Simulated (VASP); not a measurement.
# Be2C (Fm-3m) in VASP: further runs, part 2 of 2

VASP 6.6.1. Earlier steps stand in the parts before.

## (3) Elastic constants, PBEsol

This run uses another cell than the first one, of 6.38 Å³/atom.

INCAR

```
SYSTEM = Be2C
  PREC = Accurate
  ENCUT = 600
  EDIFF = 1E-8
  ISMEAR = 0
  SIGMA = 0.01
  LREAL = .FALSE.
  LASPH = .TRUE.
  NELM = 120
  ALGO = Normal
  ISIF = 3
  LWAVE = .FALSE.
  LCHARG = .FALSE.
  GGA = PS
  NBANDS = 11
  IBRION = 6
  NFREE = 2
  POTIM = 0.015
  NSW = 1
  GGA_COMPAT = .FALSE.
```

KPOINTS

```
regular mesh
0
G
  8 8 8
  0 0 0
```

POSCAR

```
Be2C
1.0
    0.0000000000      2.1232938357      2.1232938357
    2.1232938357      0.0000000000      2.1232938357
    2.1232938357      2.1232938357      0.0000000000
Be C
2 1
Direct
    0.2500000000      0.2500000000      0.2500000000
    0.7500000000      0.7500000000      0.7500000000
    0.0000000000      0.0000000000      0.0000000000
```

Potentials or basis: VASP PAW PBE potentials, release 64 (Be, C).

Run with:

```console
> cat potpaw_PBE.64/Be/POTCAR potpaw_PBE.64/C/POTCAR > POTCAR
> mpirun -np 1 vasp_std > vasp.out
```

OUTCAR:

```text
SYSTEM = Be2C
   PREC = Accurate
   ENCUT = 600
   EDIFF = 1E-8
   ISMEAR = 0
   LREAL = .FALSE.
   LASPH = .TRUE.
   NELM = 120
   ISIF = 3
   GGA = PS
   IBRION = 6
   NFREE = 2
   POTIM = 0.015
   NSW = 1

 ion  position               nearest neighbor table
   1  0.250  0.250  0.250-   3 1.84   3 1.84   3 1.84   3 1.84   2 2.12   2 2.12   2 2.12   2 2.12
                             2 2.12   2 2.12
   2  0.750  0.750  0.750-   3 1.84   3 1.84   3 1.84   3 1.84   1 2.12   1 2.12   1 2.12   1 2.12
                             1 2.12   1 2.12
   3  0.000  0.000  0.000-   2 1.84   2 1.84   2 1.84   1 1.84   2 1.84   1 1.84   1 1.84   1 1.84

  LATTYP: Found a face centered cubic cell.
 ALAT       =     4.2465876714

  Lattice vectors:

 A1 = (   0.0000000000,   2.1232938357,   2.1232938357)
 A2 = (   2.1232938357,   0.0000000000,   2.1232938357)
 A3 = (   2.1232938357,   2.1232938357,   0.0000000000)

Analysis of symmetry for initial positions (statically):
=====================================================================
 Subroutine PRICEL returns:
 Original cell was already a primitive cell.

 Routine SETGRP: Setting up the symmetry group for a
 face centered cubic supercell.

 Subroutine GETGRP returns: Found 48 space group operations
 (whereof 48 operations were pure point group operations)
 out of a pool of 48 trial point group operations.

[... 714 lines left out ...]
  in kB      106.8102635    106.8378663    106.8378663      0.0000000      0.0000000      0.0000000
  external PRESSURE =     106.8286653 kB  Pullay stress =       0.0000000 kB
[... 18 lines left out ...]
  FREE ENERGIE OF THE ION-ELECTRON SYSTEM (eV)
  ---------------------------------------------------
  free  energy   TOTEN  =       -18.3801242199 eV

  energy  without entropy=      -18.3801242199  energy(sigma->0) =      -18.38012422

 INTERNAL STRAIN TENSORS FROM STRAINED CELLS
 ============================================

 INTERNAL STRAIN TENSOR FOR ION    1 for displacements in x,y,z  (eV/Angst):
          X           Y           Z          XY          YZ          ZX
  --------------------------------------------------------------------------------
  x     0.00000     0.00000    -0.00000     0.00000     0.48229    -0.00000
  y     0.00000     0.00000    -0.00000     0.00000     0.00000     0.48183
  z     0.00000     0.00000    -0.00000     0.48234     0.00000    -0.00000

 INTERNAL STRAIN TENSORS FROM DISPLACED ATOMS
 ============================================

 INTERNAL STRAIN TENSOR FOR ION    1 for displacements in x,y,z  (eV/Angst):
          X           Y           Z          XY          YZ          ZX
  --------------------------------------------------------------------------------
  x    -0.00000    -0.00000    -0.00000     0.00000     0.47597     0.00000
  y    -0.00000    -0.00000    -0.00000     0.00000     0.00000     0.47597
  z    -0.00000    -0.00000    -0.00000     0.47597     0.00000     0.00000

 INTERNAL STRAIN TENSOR FOR ION    3 for displacements in x,y,z  (eV/Angst):
          X           Y           Z          XY          YZ          ZX
  --------------------------------------------------------------------------------
  x     0.00000     0.00000     0.00000     0.00000     0.00000     0.00000
  y     0.00000     0.00000     0.00000     0.00000     0.00000     0.00000
  z     0.00000     0.00000     0.00000     0.00000     0.00000     0.00000

 Eigenvectors and eigenvalues of the dynamical matrix
 ----------------------------------------------------

   1 f  =   22.467523 THz   141.167612 2PiTHz  749.435904 cm-1    92.918168 meV
             X         Y         Z           dx          dy          dz
      1.061647  1.061647  1.061647    -0.282176   -0.648365   -0.000000
      3.184941  3.184941  3.184941     0.282176    0.648365    0.000000
      0.000000  0.000000  0.000000     0.000000   -0.000000    0.000000
[... 43 lines left out ...]
   9 f/i=    0.000008 THz     0.000052 2PiTHz    0.000278 cm-1     0.000034 meV
             X         Y         Z           dx          dy          dz
      1.061647  1.061647  1.061647     0.000000    0.000000    0.547780
      3.184941  3.184941  3.184941     0.000000    0.000000    0.547780
      0.000000  0.000000  0.000000     0.000000    0.000000    0.632355

--------------------------------------------------------------------------------------------------------

 ELASTIC MODULI CONTR FROM IONIC RELAXATION (kBar)
 Direction    XX          YY          ZZ          XY          YZ          ZX
 --------------------------------------------------------------------------------
 XX          -0.0000     -0.0000     -0.0000      0.0000      0.0000      0.0000
 YY          -0.0000     -0.0000     -0.0000      0.0000      0.0000      0.0000
 ZZ          -0.0000     -0.0000     -0.0000      0.0000      0.0000      0.0000
 XY           0.0000      0.0000      0.0000     -2.0369     -0.0000     -0.0000
 YZ           0.0000      0.0000      0.0000     -0.0000     -2.0369     -0.0000
 ZX           0.0000      0.0000      0.0000      0.0000     -0.0000     -2.0369
 --------------------------------------------------------------------------------

 TOTAL ELASTIC MODULI (kBar)
 Direction    XX          YY          ZZ          XY          YZ          ZX
 --------------------------------------------------------------------------------
 XX        6278.1168    318.3309    318.3309     -0.0000     -0.0000      0.0000
 YY         318.3309   6278.1168    318.3309     -0.0000      0.0000      0.0000
 ZZ         318.3309    318.3309   6278.1168     -0.0000     -0.0000      0.0000
 XY          -0.0000     -0.0000     -0.0000   2423.6067     -0.0000     -0.0000
 YZ          -0.0000      0.0000     -0.0000     -0.0000   2423.6067     -0.0000
 ZX           0.0000      0.0000      0.0000      0.0000     -0.0000   2423.6067
 --------------------------------------------------------------------------------
```

stdout:

```text
POSCAR found type information on POSCAR BeC
 POSCAR found :  2 types and       3 ions
 scaLAPACK will be used
 -----------------------------------------------------------------------------
|                                                                             |
|                                                                             |
|     You enforced a specific xc type in the INCAR file but a different       |
|     I HOPE YOU KNOW WHAT YOU ARE DOING!                                     |
[... 32 lines left out ...]
 Finite differences progress:
 bond charge predicted
 Finite differences progress:
 bond charge predicted
 Finite differences progress:
 bond charge predicted
 Finite differences progress:
 bond charge predicted
 Finite differences progress:
 bond charge predicted
 Finite differences progress:
 bond charge predicted
 Finite differences progress:
```

Wall time 4.2 min (1 thread of AMD EPYC 7R43 (Zen 3), shared host); peak memory 0.16 GiB.

Results:

| Item | Value |
| --- | --- |
| Elastic constants C11, C12, C44 | 638, 42, 242 GPa |
| Voigt bulk modulus | 241 GPa |
| Highest phonon frequency at Γ | 749 cm⁻¹ |

Phonon frequencies in cm⁻¹ (negative: imaginary):
```csv
q point,frequencies
"(0.000, 0.000, 0.000)",0 0 0 709 709 709 749 749 749
```

Elastic tensor in Voigt notation (GPa, in the Cartesian axes of the cell as first typed):
```
638  42  42   0   0   0
 42 638  42   0   0   0
 42  42 638   0   0   0
  0   0   0 242   0   0
  0   0   0   0 242   0
  0   0   0   0   0 242
```

Clamped-ion elastic tensor (GPa):
```
638  42  42   0   0   0
 42 638  42   0   0   0
 42  42 638   0   0   0
  0   0   0 243   0   0
  0   0   0   0 243   0
  0   0   0   0   0 243
```

Pressure term: the cell is under a pressure of 10.7 GPa, the mean of the first three numbers on OUTCAR's first "in kB" line. That line isn't among those quoted here. VASP's IBRION = 6 tables leave the pressure out of the nine constants of the upper-left block (C11, C12, …, C33). This is a convention, and it matters only for a stressed cell: the moduli and the test of stability need the slopes of stress against strain, which include it. So 10.7 GPa was added to those nine, and the others, such as C44, are unchanged. That makes C11 638 GPa in place of 628, and the Voigt bulk modulus 241 GPa in place of 230. The table in the OUTCAR excerpt is as VASP printed it.

Caveat: the cell is under stress, which shifts elastic constants; the PAW data sets were made with another functional, which shifts forces and pressure a little.

## (4) Elastic constants, PBEsol

This run uses another cell than the first one, of 6.46 Å³/atom.

INCAR

```
SYSTEM = Be2C
PREC = Accurate
ENCUT = 600
EDIFF = 1E-8
ISMEAR = 0
SIGMA = 0.01
LREAL = .FALSE.
LASPH = .TRUE.
NELM = 120
ALGO = Normal
ISIF = 3
LWAVE = .FALSE.
LCHARG = .FALSE.
GGA = PS
NBANDS = 11
IBRION = 6
NFREE = 2
POTIM = 0.015
NSW = 1
GGA_COMPAT = .FALSE.
```

KPOINTS

```
Automatic mesh
0
G
  8 8 8
  0 0 0
```

POSCAR

```
Be2C
1.0
    0.0000000000      2.1323817610      2.1323817610
    2.1323817610      0.0000000000      2.1323817610
    2.1323817610      2.1323817610      0.0000000000
Be C
2 1
Direct
    0.2500000000      0.2500000000      0.2500000000
    0.7500000000      0.7500000000      0.7500000000
    0.0000000000      0.0000000000      0.0000000000
```

Run with:

```console
> cat potpaw_PBE.64/Be/POTCAR potpaw_PBE.64/C/POTCAR > POTCAR
> mpirun -np 1 vasp_std > vasp.out
```

It took 4.4 min on 1 thread of AMD EPYC 7R43 (Zen 3), shared host; peak memory 0.15 GiB.

The run converged. Its results:

| Property | Result |
| --- | --- |
| Elastic constants C11, C12, C44 | 622, 36, 234 GPa |
| Voigt bulk modulus | 231 GPa |
| Highest phonon frequency at Γ | 738 cm⁻¹ |

Phonon frequencies in cm⁻¹ (negative: imaginary):
```csv
q point,frequencies
"(0.000, 0.000, 0.000)",0 0 0 694 694 694 738 738 738
```

Elastic tensor in Voigt notation (GPa, in the Cartesian axes of the cell as first typed):
```
622  36  36   0   0   0
 36 622  36   0   0   0
 36  36 622   0   0   0
  0   0   0 234   0   0
  0   0   0   0 234   0
  0   0   0   0   0 234
```

Clamped-ion elastic tensor (GPa):
```
622  36  36   0   0   0
 36 622  36   0   0   0
 36  36 622   0   0   0
  0   0   0 234   0   0
  0   0   0   0 234   0
  0   0   0   0   0 234
```

Pressure term: here the cell is under a pressure of 7.6 GPa, so 7.6 GPa was added to the nine constants of the upper-left block (C11, C12, …, C33). That makes C11 622 GPa in place of 614, and the Voigt bulk modulus 231 GPa in place of 223.

Caveat: the cell is under stress, which shifts elastic constants; the PAW data sets were made with another functional, which shifts forces and pressure a little.
